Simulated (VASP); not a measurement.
# Al3InAs4 (P1) in VASP: single point with PBEsol

Aim: the single point of Al3InAs4 with PBEsol.

Everything below comes from runs of VASP 6.6.1. Logs are shortened: lines on timing, memory, paths and dates and some standing lists are left out, and cuts for length are marked.

### Step 1. The cell of the first run

The typed cell holds 8 atoms: a = 4.121 Å, b = 7.181 Å, c = 7.181 Å, α = 99.28°, β = 89.38°, γ = 107.64°.

### Step 2. Single point, PBEsol (strained cell)

File INCAR:

```
PREC = Accurate ; ENCUT = 500
EDIFF = 1E-6 ; ISMEAR = 0
SIGMA = 0.02 ; LREAL = F
LASPH = T ; NELM = 120
ALGO = Normal ; ISIF = 2
LWAVE = F ; LCHARG = F
GGA = PS ; NBANDS = 31
GGA_COMPAT = F
```

File KPOINTS:

```
Automatic mesh
0
Gamma
  8 4 4
```

File POSCAR:

```
Al3InAs4
1.0
    0.0000000000      2.9408301067     -2.8862794255
   -2.9411126246     -5.8808774060     -2.8855111388
   -5.8818989194      2.9401990577      2.8856600821
In Al As
1 3 4
Direct
    0.7495076697      0.4988461374      0.2492063346
   -0.0017322653     -0.0038850080     -0.0046263238
    0.2498443973      0.5000266247      0.7502404214
    0.5022006949      0.0046042385      0.5047530328
    0.3189677518      0.6378233081      0.4550351690
    0.5524173383      0.1048697479      0.1840569457
    0.8138749045      0.6278813012      0.9228444487
    0.0649195088      0.1298336503      0.6884899718
```

Potentials or basis: VASP PAW PBE potentials, release 64 (In_d, Al, As).

On the command line:

```
$ cat potpaw_PBE.64/In_d/POTCAR potpaw_PBE.64/Al/POTCAR potpaw_PBE.64/As/POTCAR > POTCAR
$ mpirun -np 1 vasp_std > vasp.out
```

OUTCAR:

```text
PREC = Accurate
   ENCUT = 500
   EDIFF = 1E-6
   ISMEAR = 0
   LREAL = F
   LASPH = T
   NELM = 120
   ISIF = 2
   GGA = PS

 ion  position               nearest neighbor table
   1  0.750  0.499  0.249-   5 2.62   5 2.62   7 2.64   6 2.66
   2  0.998  0.996  0.995-   7 2.49   6 2.51   6 2.51   8 2.52
   3  0.250  0.500  0.750-   5 2.46   7 2.49   7 2.49   8 2.50
   4  0.502  0.005  0.505-   5 2.48   6 2.51   8 2.52   8 2.52
   5  0.319  0.638  0.455-   3 2.46   4 2.48   1 2.62   1 2.62
   6  0.552  0.105  0.184-   2 2.51   4 2.51   2 2.51   1 2.66
   7  0.814  0.628  0.923-   3 2.49   2 2.49   3 2.49   1 2.64
   8  0.065  0.130  0.688-   3 2.50   4 2.52   4 2.52   2 2.52

  LATTYP: Found a triclinic cell.
 ALAT       =     4.1205692129
 B/A-ratio  =     2.0185672975
 C/A-ratio  =     1.7264364862
 COS(alpha) =     0.0002095282
 COS(beta)  =     0.2733508285
 COS(gamma) =     0.5046734931

  Lattice vectors:

 A1 = (   0.0000000000,  -2.9408301067,   2.8862794255)
 A2 = (   5.8818989194,  -5.8810291644,   0.0006193434)
 A3 = (   2.9411126246,   2.9400472993,   5.7717905643)

Analysis of symmetry for initial positions (statically):
=====================================================================
 Subroutine PRICEL returns:
 Original cell was already a primitive cell.

 Routine SETGRP: Setting up the symmetry group for a
 triclinic supercell.

 Subroutine GETGRP returns: Found  1 space group operations
 (whereof  1 operations were pure point group operations)
 out of a pool of  2 trial point group operations.

The static configuration has the point symmetry C_1 .

Analysis of symmetry for dynamics (positions and initial velocities):
=====================================================================
 Subroutine PRICEL returns:
 Original cell was already a primitive cell.

 Routine SETGRP: Setting up the symmetry group for a
 triclinic supercell.

 Subroutine GETGRP returns: Found  1 space group operations
 (whereof  1 operations were pure point group operations)
 out of a pool of  2 trial point group operations.

The dynamic configuration has the point symmetry C_1 .

 Subroutine INISYM returns: Found  1 space group operations
 (whereof  1 operations are pure point group operations),
 and found     1 'primitive' translations

----------------------------------------------------------------------------------------

                                     Primitive cell

  volume of cell :     199.6691

  direct lattice vectors                    reciprocal lattice vectors
     0.000000000  2.940830107 -2.886279426    -0.042501507  0.127507667 -0.216549239
    -2.941112625 -5.880877406 -2.885511139    -0.085003015 -0.085024709 -0.086631676
    -5.881898919  2.940199058  2.885660082    -0.127509257  0.042514713  0.043318241

  length of vectors
     4.120569213  7.180601442  7.181123833     0.254868900  0.148188262  0.141218205

  position of ions in fractional coordinates (direct lattice)
     0.749507670  0.498846137  0.249206335
     0.998267735  0.996114992  0.995373676
     0.249844397  0.500026625  0.750240421
     0.502200695  0.004604239  0.504753033
     0.318967752  0.637823308  0.455035169
     0.552417338  0.104869748  0.184056946
     0.813874904  0.627881301  0.922844449
     0.064919509  0.129833650  0.688489972

  ion indices of the primitive-cell ions
   primitive index   ion index
                 1           1
                 2           2
                 3           3
                 4           4
                 5           5
                 6           6
                 7           7
                 8           8

----------------------------------------------------------------------------------------

 KPOINTS: Automatic mesh

Automatic generation of k-mesh.
 Grid dimensions read from file:
 generate k-points for:    8    4    4

 Generating k-lattice:

  Cartesian coordinates                     Fractional coordinates (reciprocal lattice)
    -0.005312688  0.015938458 -0.027068655     0.125000000  0.000000000 -0.000000000
    -0.021250754 -0.021256177 -0.021657919    -0.000000000  0.250000000 -0.000000000
    -0.031877314  0.010628678  0.010829560     0.000000000  0.000000000  0.250000000

  Length of vectors
     0.031858613  0.037047066  0.035304551

  Shift w.r.t. Gamma in fractional coordinates (k-lattice)
     0.000000000  0.000000000  0.000000000

 Subroutine IBZKPT returns following result:
 ===========================================

 Found     68 irreducible k-points:

 Following reciprocal coordinates:
            Coordinates               Weight
  0.000000  0.000000  0.000000      1.000000
  0.125000  0.000000 -0.000000      2.000000
  0.250000  0.000000 -0.000000      2.000000
  0.375000 -0.000000 -0.000000      2.000000
  0.500000  0.000000 -0.000000      1.000000
 -0.000000  0.250000  0.000000      2.000000
[... 16 lines left out ...]
  0.500000 -0.000000  0.250000      2.000000
 -0.375000  0.000000  0.250000      2.000000
 [... further k-points ...]
   k-points           NKPTS =     68   k-points in BZ     NKDIM =     68   number of bands    NBANDS=     31
   number of dos      NEDOS =    301   number of ions     NIONS =      8
   total plane-waves  NPLWV =  87480
   dimension x,y,z NGX =    30 NGY =   54 NGZ =   54
   dimension x,y,z NGXF=    60 NGYF=  108 NGZF=  108
   ions per type =               1   3   4
   NGX,Y,Z   is equivalent  to a cutoff of  12.10, 12.50, 12.50 a.u.
   NGXF,Y,Z  is equivalent  to a cutoff of  24.21, 25.00, 25.00 a.u.
 SYSTEM =  unknown system
   PREC   = accura    normal or accurate (medium, high low for compatibility)
   ISTART =      0    job   : 0-new  1-cont  2-samecut
   ICHARG =      2    charge: 1-file 2-atom 10-const
   ISPIN  =      1    spin polarized calculation?
   LNONCOLLINEAR =      F non collinear calculations
   LSORBIT =      F    spin-orbit coupling
   LASPH  =      T    aspherical Exc in radial PAW
   ENCUT  =  500.0 eV  36.75 Ry    6.06 a.u.   7.51 13.09 13.09*2*pi/ulx,y,z
   NELM   =    120;   NELMIN=  2; NELMDL= -5     # of ELM steps
   EDIFF  = 0.1E-05   stopping-criterion for ELM
   LREAL  =      F    real-space projection
   EDIFFG = 0.1E-04   stopping-criterion for IOM
   NSW    =      0    number of steps for IOM
   IBRION =     -1    ionic relax: 0-MD 1-quasi-New 2-CG
   NFREE  =      0    steps in history (QN), initial steepest desc. (CG)
   ISIF   =      2    stress and relaxation
   ISYM   =      2    0-nonsym 1-usesym 2-fastsym
   POTIM  = 0.5000    time-step for ionic-motion
   TEBEG  =    0.0;   TEEND  =   0.0 temperature during run
   PSTRESS=    0.0 pullay stress
   NELECT =      42.0000    total number of electrons
   NUPDOWN=      -1.0000    fix difference up-down
   EMIN   =  10.00;   EMAX   =-10.00  energy-range for DOS
   EFERMI =   0.00;   METHOD = LEGACY
   ISMEAR =     0;   SIGMA  =   0.02  broadening in eV -4-tet -1-fermi 0-gaus
   EFERMI_NEDOS =   21; number of points for ismear=-14 and -15
   IALGO  =     38    algorithm
   IMIX   =      4    mixing-type and parameters
     AMIX     =   0.40;   BMIX     =  1.00
     AMIX_MAG =   1.60;   BMIX_MAG =  1.00
  volume/ion in A,a.u.               =      24.96       168.43
  Fermi-wavevector in a.u.,A,eV,Ry     =   0.973616  1.839867 12.897343  0.947928
  Thomas-Fermi vector in A             =   2.104010
   LORBIT       =      0    0 simple, 1 ext, 2 COOP (PROOUT), +10 PAW based schemes
   GGA     = PS    functional components
   LHFCALC =     F    Hartree Fock is set to
   AEXX    =    0.0000 exact exchange contribution
   IVDW    =     0    specifies the selected vdW correction
   LEPSILON=     F    determine dielectric tensor
   LRPA    =     F    only Hartree local field effects (RPA)
 non-spin polarized calculation
 Gauss-broadening in eV      SIGMA  =   0.02
  energy-cutoff  :      500.00
  volume of cell :      199.67
 maximum number of plane-waves:      5105
   NGX = 15   NGY = 27   NGZ = 27

 number of electron      42.0000001 magnetization

 Free energy of the ion-electron system (eV)
  ---------------------------------------------------
  ext. energy  EPLUGINS =         0.00000000
  ---------------------------------------------------
  free energy    TOTEN  =       -38.56206131 eV

  energy without entropy =      -38.56206131  energy(sigma->0) =      -38.56206131

 E-fermi :   3.8478     XC(G=0):  -9.0621

 val. band max:        3.7126258557   @ k =   0.0000   0.0000   0.0000
 cond. band min:       4.6157735740   @ k =   0.0000   0.0000   0.0000
 fundamental gap:      0.9031477183
 Fermi energy:         3.8477891099

 k-point     1 :       0.0000    0.0000    0.0000
  band No.  band energies     occupation
      1     -10.4449      2.00000
      2     -10.3931      2.00000
      3     -10.3462      2.00000
      4     -10.2732      2.00000
      5     -10.2641      2.00000
      6      -8.0453      2.00000
[... 23 lines left out ...]
     30       8.2755      0.00000
     31       8.4376      0.00000

 k-point     2 :       0.1250    0.0000   -0.0000
  band No.  band energies     occupation
      1     -10.4412      2.00000
      2     -10.3919      2.00000
      3     -10.3539      2.00000
      4     -10.2720      2.00000
      5     -10.2665      2.00000
      6      -7.9359      2.00000
[... 23 lines left out ...]
     30       8.0971      0.00000
     31       8.1627      0.00000

 k-point     3 :       0.2500    0.0000   -0.0000
  band No.  band energies     occupation
      1     -10.4433      2.00000
      2     -10.3891      2.00000
      3     -10.3611      2.00000
      4     -10.2770      2.00000
      5     -10.2638      2.00000
      6      -7.6252      2.00000
[... 703 lines left out ...]
     30       8.6799      0.00000
     31       8.7731      0.00000

 k-point    24 :      -0.3750    0.0000    0.2500
  band No.  band energies     occupation
      1     -10.4602      2.00000
      2     -10.3856      2.00000
      3     -10.3542      2.00000
      4     -10.2849      2.00000
      5     -10.2566      2.00000
      6      -7.0868      2.00000
[... 23 lines left out ...]
     30       9.2033      0.00000
     31       9.3060      0.00000

 [... further k-points ...]

------------------------ aborting loop because EDIFF is reached ----------------------------------------

  FORCE on cell =-STRESS in cart. coord.  units (eV):
  Direction    XX          YY          ZZ          XY          YZ          ZX
  --------------------------------------------------------------------------------------
  -------------------------------------------------------------------------------------
  Total       -3.0560775     -3.0716887     -1.9777481     -0.0052860      0.0012609     -0.0043511
  in kB      -24.5224681    -24.6477342    -15.8697752     -0.0424156      0.0101180     -0.0349136
  external PRESSURE =     -21.6799925 kB  Pullay stress =       0.0000000 kB

 VOLUME and BASIS-vectors are now :
 -----------------------------------------------------------------------------
  energy-cutoff  :      500.00
  volume of cell :      199.67
      direct lattice vectors                 reciprocal lattice vectors
     0.000000000  2.940830107 -2.886279426    -0.042501507  0.127507667 -0.216549239
    -2.941112625 -5.880877406 -2.885511139    -0.085003015 -0.085024709 -0.086631676
    -5.881898919  2.940199058  2.885660082    -0.127509257  0.042514713  0.043318241

 POSITION                                       TOTAL-FORCE (eV/Angst)
 -----------------------------------------------------------------------------------
     -2.93297      0.00324     -2.88359        -0.000379      0.000375      0.000203
     -8.78437      0.00430     -2.88327        -0.001436     -0.002313     -0.002236
     -5.88347      0.00001      0.00099        -0.000040      0.002464      0.002589
     -2.98245      2.93388     -0.00623        -0.002280     -0.001927     -0.001875
     -4.55238     -1.47504     -1.44800         0.010802     -0.000456     -0.000598
     -1.39104      1.54900     -1.36591        -0.003138     -0.003093     -0.003485
     -7.27475      1.41432     -1.49781        -0.003042      0.004981      0.005043
     -4.43148      1.45168      1.42474        -0.000488     -0.000032      0.000359
 -----------------------------------------------------------------------------------
    total drift:                               -0.000356      0.000058     -0.000157

  FREE ENERGIE OF THE ION-ELECTRON SYSTEM (eV)
  ---------------------------------------------------
  free  energy   TOTEN  =       -38.5620613083 eV

  energy  without entropy=      -38.5620613083  energy(sigma->0) =      -38.56206131
```

Run time: 7.4 min. Hardware: 1 thread of Oxide Virtual Turin-like, shared host; peak memory 0.49 GiB.

What came out:

* Free energy: -38.5621 eV
* Pressure: -2.2 GPa
* Largest force: 0.011 eV/Å
* Band gap on the k mesh: 0.90 eV

Forces on the atoms (eV/Å):
```
In   0.000  0.000  0.000
Al  -0.001 -0.002 -0.002
Al   0.000  0.002  0.003
Al  -0.002 -0.002 -0.002
As   0.011  0.000 -0.001
As  -0.003 -0.003 -0.003
As  -0.003  0.005  0.005
As   0.000  0.000  0.000
```

Stress tensor (GPa, compression positive):
```
-2.45  0.00  0.00
 0.00 -2.46  0.00
 0.00  0.00 -1.59
```

Caveat: the cell differs from its parent crystal (strained cell); the PAW data sets were made with another functional, which shifts forces and pressure a little; spin-orbit coupling is left out, which moves the levels of the heavy elements. A k mesh can miss the band edges.
